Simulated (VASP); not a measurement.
# BaVO4 (I4_1/amd) in VASP: further runs

The runs below take BaVO4 through single point, relaxation of cell and atoms, with PBEsol.

Program: VASP 6.6.1. These are calculated values, not measurements. Logs are shortened: lines on timing, memory, paths and dates and some standing lists are left out, and cuts for length are marked.

## 1. The cell of the first run

The structure is tetragonal, space group I4_1/amd (No. 141). The conventional cell has a = 7.624 Å, b = 7.624 Å, c = 6.837 Å, α = 90.00°, β = 90.00°, γ = 90.00°. Within 3.5 Å of Ba (site symmetry -4m2) lie 8 O at 2.57 to 2.71 Å and 2 V at 3.42 Å. Within 2.3 Å of V (site symmetry -4m2) lie 4 O at 1.70 Å. O (site symmetry m) has 1 V at 1.70 Å within 2.3 Å.

## 2. Single point, PBEsol

Contents of INCAR:

```
PREC = Accurate
ENCUT = 520
EDIFF = 1E-7
ISMEAR = -1
SIGMA = 0.1
LREAL = False
LASPH = True
NELM = 100
ALGO = Normal
ISIF = 2
LWAVE = False
LCHARG = False
GGA = PS
NBANDS = 59
```

Contents of KPOINTS:

```
regular mesh
0
Gamma
  5 5 5
```

Contents of POSCAR:

```
BaVO4
1.0
   -3.8119501562      3.8119501562      3.4182581751
    3.8119501562     -3.8119501562      3.4182581751
    3.8119501562      3.8119501562     -3.4182581751
Ba V O
2 2 8
Direct
    0.8750000000      0.1250000000      0.7500000000
    0.1250000000      0.8750000000      0.2500000000
    0.6250000000      0.3750000000      0.2500000000
    0.3750000000      0.6250000000      0.7500000000
    0.6442696460      0.2200238960      0.4242457500
    0.2200238960      0.2957781460      0.5757542500
    0.2957781460      0.2200238960      0.0757542500
    0.2200238960      0.6442696460      0.9242457500
    0.3557303540      0.7799761040      0.5757542500
    0.7799761040      0.3557303540      0.0757542500
    0.7042218540      0.7799761040      0.9242457500
    0.7799761040      0.7042218540      0.4242457500
```

Potentials or basis: VASP PAW PBE potentials, release 64 (Ba_sv, V_sv, O).

The run is started by

```console
$ cat potpaw_PBE.64/Ba_sv/POTCAR potpaw_PBE.64/V_sv/POTCAR potpaw_PBE.64/O/POTCAR > POTCAR
$ mpirun -np 1 vasp_std > vasp.out
```

OUTCAR:

```text
PREC = Accurate
   ENCUT = 520
   EDIFF = 1E-7
   ISMEAR = -1
   LREAL = False
   LASPH = True
   NELM = 100
   ISIF = 2
   GGA = PS

 ion  position               nearest neighbor table
   1  0.875  0.125  0.750-   5 2.57   7 2.57  10 2.57  12 2.57   6 2.71  11 2.71   8 2.71   9 2.71
                             4 3.42   4 3.42   2 4.18   2 4.18   2 4.18   2 4.18
   2  0.125  0.875  0.250-   6 2.57   8 2.57   9 2.57  11 2.57   7 2.71   5 2.71  12 2.71  10 2.71
                             3 3.42   3 3.42   1 4.18   1 4.18   1 4.18   1 4.18
   3  0.625  0.375  0.250-   7 1.70  12 1.70  10 1.70   5 1.70   2 3.42   2 3.42
   4  0.375  0.625  0.750-   6 1.70  11 1.70   9 1.70   8 1.70   1 3.42   1 3.42
   5  0.644  0.220  0.424-   3 1.70   1 2.57   2 2.71
   6  0.220  0.296  0.576-   4 1.70   2 2.57   1 2.71
   7  0.296  0.220  0.076-   3 1.70   1 2.57   2 2.71
   8  0.220  0.644  0.924-   4 1.70   2 2.57   1 2.71
   9  0.356  0.780  0.576-   4 1.70   2 2.57   1 2.71
  10  0.780  0.356  0.076-   3 1.70   1 2.57   2 2.71
  11  0.704  0.780  0.924-   4 1.70   2 2.57   1 2.71
  12  0.780  0.704  0.424-   3 1.70   1 2.57   2 2.71

  LATTYP: Found a body centered tetragonal cell.
 ALAT       =     7.6239003124
 C/A-ratio  =     0.8967216346

  Lattice vectors:

 A1 = (  -3.8119501562,   3.8119501562,   3.4182581751)
 A2 = (   3.8119501562,  -3.8119501562,   3.4182581751)
 A3 = (   3.8119501562,   3.8119501562,  -3.4182581751)

Analysis of symmetry for initial positions (statically):
=====================================================================
 Subroutine PRICEL returns:
 Original cell was already a primitive cell.

 Routine SETGRP: Setting up the symmetry group for a
 body centered tetragonal supercell.

 Subroutine GETGRP returns: Found 16 space group operations
 (whereof  4 operations were pure point group operations)
 out of a pool of 16 trial point group operations.

The static configuration has the point symmetry C_2h.
 The point group associated with its full space group is D_4h.

Analysis of symmetry for dynamics (positions and initial velocities):
=====================================================================
 Subroutine PRICEL returns:
 Original cell was already a primitive cell.

 Routine SETGRP: Setting up the symmetry group for a
 body centered tetragonal supercell.

 Subroutine GETGRP returns: Found 16 space group operations
 (whereof  4 operations were pure point group operations)
 out of a pool of 16 trial point group operations.

The dynamic configuration has the point symmetry C_2h.
[... 125 lines left out ...]
   NUPDOWN=      -1.0000    fix difference up-down
   EMIN   =  10.00;   EMAX   =-10.00  energy-range for DOS
   EFERMI =   0.00;   METHOD = LEGACY
   ISMEAR =    -1;   SIGMA  =   0.10  broadening in eV -4-tet -1-fermi 0-gaus
   EFERMI_NEDOS =   21; number of points for ismear=-14 and -15
   IALGO  =     38    algorithm
   IMIX   =      4    mixing-type and parameters
     AMIX     =   0.40;   BMIX     =  1.00
     AMIX_MAG =   1.60;   BMIX_MAG =  1.00
  volume/ion in A,a.u.               =      16.56       111.73
  Fermi-wavevector in a.u.,A,eV,Ry     =   1.275648  2.410626 22.140476  1.627279
  Thomas-Fermi vector in A             =   2.408349
   LORBIT       =      0    0 simple, 1 ext, 2 COOP (PROOUT), +10 PAW based schemes
   GGA     = PS    functional components
   LHFCALC =     F    Hartree Fock is set to
   AEXX    =    0.0000 exact exchange contribution
   IVDW    =     0    specifies the selected vdW correction
   LEPSILON=     F    determine dielectric tensor
   LRPA    =     F    only Hartree local field effects (RPA)
 non-spin polarized calculation
  energy-cutoff  :      520.00
  volume of cell :      198.68
 maximum number of plane-waves:      5366
   NGX = 23   NGY = 23   NGZ = 23

 number of electron      93.9999983 magnetization

 Free energy of the ion-electron system (eV)
  ---------------------------------------------------
  ext. energy  EPLUGINS =         0.00000000
  ---------------------------------------------------
  free energy    TOTEN  =       -93.01730212 eV

  energy without entropy =      -92.65156849  energy(sigma->0) =      -92.83443531

 E-fermi :  -0.3193     XC(G=0):  -9.4427

 val. band max:       -0.3317025992   @ k =   0.2000   0.0000  -0.0000
 cond. band min:      -0.3177598193   @ k =   0.2000   0.0000  -0.0000
 fundamental gap:      0.0139427799
 Fermi energy:        -0.3193458111

 k-point     1 :       0.0000    0.0000    0.0000
  band No.  band energies     occupation
      1     -63.0945      2.00000
      2     -63.0943      2.00000
      3     -37.2876      2.00000
      4     -37.2875      2.00000
      5     -37.1858      2.00000
      6     -37.1858      2.00000
[... 1105 lines left out ...]
     58       6.0423      0.00000
     59       7.5508      0.00000

------------------------ aborting loop because EDIFF is reached ----------------------------------------

  FORCE on cell =-STRESS in cart. coord.  units (eV):
  Direction    XX          YY          ZZ          XY          YZ          ZX
  --------------------------------------------------------------------------------------
  -------------------------------------------------------------------------------------
  Total        7.9809178      7.9809178      8.2872065      0.0000000      0.0000000      0.0000000
  in kB       64.3582370     64.3582370     66.8281537      0.0000000      0.0000000      0.0000000
  external PRESSURE =      65.1815426 kB  Pullay stress =       0.0000000 kB

 VOLUME and BASIS-vectors are now :
 -----------------------------------------------------------------------------
  energy-cutoff  :      520.00
  volume of cell :      198.68
      direct lattice vectors                 reciprocal lattice vectors
    -3.811950156  3.811950156  3.418258175     0.000000000  0.131166458  0.146273328
     3.811950156 -3.811950156  3.418258175     0.131166458  0.000000000  0.146273328
     3.811950156  3.811950156 -3.418258175     0.131166458  0.131166458  0.000000000

 POSITION                                       TOTAL-FORCE (eV/Angst)
 -----------------------------------------------------------------------------------
     -0.00000      5.71793      0.85456        -0.000000      0.000000      0.000000
      3.81195     -1.90598      2.56369        -0.000000      0.000000     -0.000000
      0.00000      1.90598      2.56369         0.000000      0.000000      0.000000
      3.81195      1.90598      0.85456        -0.000000      0.000000     -0.000000
     -0.00000      3.23441      1.50420        -0.000000      0.046195     -0.007140
      2.48352      1.90598     -0.20493        -0.046195     -0.000000     -0.007140
      0.00000      0.57754      1.50420        -0.000000     -0.046195     -0.007140
      5.14038      1.90598     -0.20493         0.046195      0.000000     -0.007140
      3.81195      0.57754      1.91406         0.000000     -0.046195      0.007140
     -1.32843      1.90598      3.62319        -0.046195      0.000000      0.007140
      3.81195      3.23441      1.91406         0.000000      0.046195      0.007140
      1.32843      1.90598      3.62319         0.046195      0.000000      0.007140
 -----------------------------------------------------------------------------------
    total drift:                                0.000000     -0.000000      0.000000

  FREE ENERGIE OF THE ION-ELECTRON SYSTEM (eV)
  ---------------------------------------------------
  free  energy   TOTEN  =       -93.0173021220 eV

  energy  without entropy=      -92.6515684929  energy(sigma->0) =      -92.83443531
```

stdout:

```text
POSCAR found type information on POSCAR BaV O
 POSCAR found :  3 types and      12 ions
 scaLAPACK will be used
 -----------------------------------------------------------------------------
|                                                                             |
|                                                                             |
|     You enforced a specific xc type in the INCAR file but a different       |
|     I HOPE YOU KNOW WHAT YOU ARE DOING!                                     |
|                                                                             |
 -----------------------------------------------------------------------------

 LDA part: xc-table for (Slater+PW92), standard interpolation
 POSCAR, INCAR and KPOINTS ok, starting setup
 FFT: planning ... GRIDC
 FFT: planning ... GRID_SOFT
 FFT: planning ... GRID
 WAVECAR not read
 entering main loop
```

Run time: 4.3 min. Hardware: 1 thread of Intel Xeon Platinum 8259CL at 2.50GHz (Skylake/Cascade Lake), shared host; peak memory 0.42 GiB.

Results:

```
Free energy            : -93.0173 eV
Pressure               : 6.5 GPa
Largest force          : 0.047 eV/Å
Band gap on the k mesh : zero (bands 47 and 48 overlap by 0.31 eV)
```

Forces on the atoms (eV/Å):
```
Ba   0.000  0.000  0.000
Ba   0.000  0.000  0.000
V    0.000  0.000  0.000
V    0.000  0.000  0.000
O    0.000  0.046 -0.007
O   -0.046  0.000 -0.007
O    0.000 -0.046 -0.007
O    0.046  0.000 -0.007
O    0.000 -0.046  0.007
O   -0.046  0.000  0.007
O    0.000  0.046  0.007
O    0.046  0.000  0.007
```

Caveat: the cell stands under pressure; the PAW data sets were made with another functional, which shifts forces and pressure a little; spin-orbit coupling is left out, which moves the levels of the heavy elements; the run has no spin polarisation; semilocal functionals often make such compounds metallic where correlation or magnetic order opens a gap, which also shifts bond lengths.

(Continued in part 2 of 2.)
